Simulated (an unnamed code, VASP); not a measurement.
## One calculation of As, two programs

```
As
1.0
     1.87999    1.08541    3.32765
    -1.87999    1.08541    3.32765
     0.00000   -2.17082    3.32765
As
2
Direct
  0.76951 0.76951 0.76951
  0.23049 0.23049 0.23049
```

Alike in both runs: task single point; functional LDA; k mesh 6 × 6 × 6; occupations fermi-dirac, width 0.1 eV; no spin polarisation.

|  | VASP | unnamed code |
| --- | --- | --- |
| version | VASP 6.6.1 | unnamed code |
| potentials or method | VASP PAW LDA potentials, release 64 (As), cutoff 500 eV | plane waves (420 eV) with PAW, scalar-relativistic |
| valence electrons in the cell | 10 | 30 |

The unnamed code gave:

| Item | Value |
| --- | --- |
| pressure (GPa) | 0.0 |
| traceless stress, the component that is largest in VASP (GPa) | 0.15 |

**Question.** What did VASP give for the same quantities?

**Answer.** Pressure (GPa): 0.5; traceless stress, the component that is largest in VASP (GPa): 0.05.

LDA's correlation is that of Perdew and Zunger in VASP and of Perdew and Wang (1992) in the unnamed code. VASP's potentials hold 10 valence electrons a cell and the unnamed code's 30, so a difference there can come from the potentials and not from the codes.

How long it took:

|  | VASP | unnamed code |
| --- | --- | --- |
| wall time | not given | 0.76 s |
| run on | 1 core | 2 threads |
| processor | Intel Xeon Platinum 8375C (Ice Lake) | Arm Neoverse V1 |
| launch command | `mpirun -np 1 vasp_std > vasp.out` | `dft run input.yaml --threads 2 --pin off --max-ram 5120MiB --backend cpu --events-out ev --progress --plain --runs-dir out` |

Each run was timed once on a shared host, so it is rough. A run may also have computed things that aren't shown. The unnamed code was a development build.
